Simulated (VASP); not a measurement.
A run of VASP 6.6.1 is set up as follows.

INCAR

```
PREC = Accurate
ENCUT = 500
EDIFF = 1E-6
ISMEAR = -1
SIGMA = 0.1
LREAL = F
LASPH = T
NELM = 120
ALGO = Normal
ISIF = 2
LWAVE = F
LCHARG = T
GGA = PS
LELF = T
LVHAR = T
NBANDS = 66
GGA_COMPAT = F
```

KPOINTS

```
Automatic mesh
0
Gamma
  4 4 4
```

The input POSCAR:

```
W
1.0
    5.0830000000      0.0000000000      0.0000000000
    0.0000000000      5.0830000000      0.0000000000
    0.0000000000      0.0000000000      5.0830000000
W
8
Direct
    0.0000000000      0.0000000000      0.0000000000
    0.5000000000      0.5000000000      0.5000000000
    0.0000000000      0.5000000000      0.2500000000
    0.0000000000      0.5000000000      0.7500000000
    0.2500000000      0.0000000000      0.5000000000
    0.7500000000      0.0000000000      0.5000000000
    0.5000000000      0.7500000000      0.0000000000
    0.5000000000      0.2500000000      0.0000000000
```

Potentials or basis: VASP PAW PBE potentials, release 64 (W_sv).

Command:

```sh
$ cat potpaw_PBE.64/W_sv/POTCAR > POTCAR
$ mpirun -np 1 vasp_std > vasp.out
```

Question: Estimate the band gap on the k mesh.

Answer: Zero (bands 56 and 57 overlap by 0.80 eV).

Question: Estimate the pressure.

Answer: -8.6 GPa.

Caveat: the cell stands under tension; the PAW data sets were made with another functional, which shifts forces and pressure a little; spin-orbit coupling is left out, which moves the levels of the heavy elements.

Cost: the PBEsol single point behind this (8 atoms in its input) took 2 min on one MPI rank of Intel Xeon 8481C. The host was shared, so the time is rough.
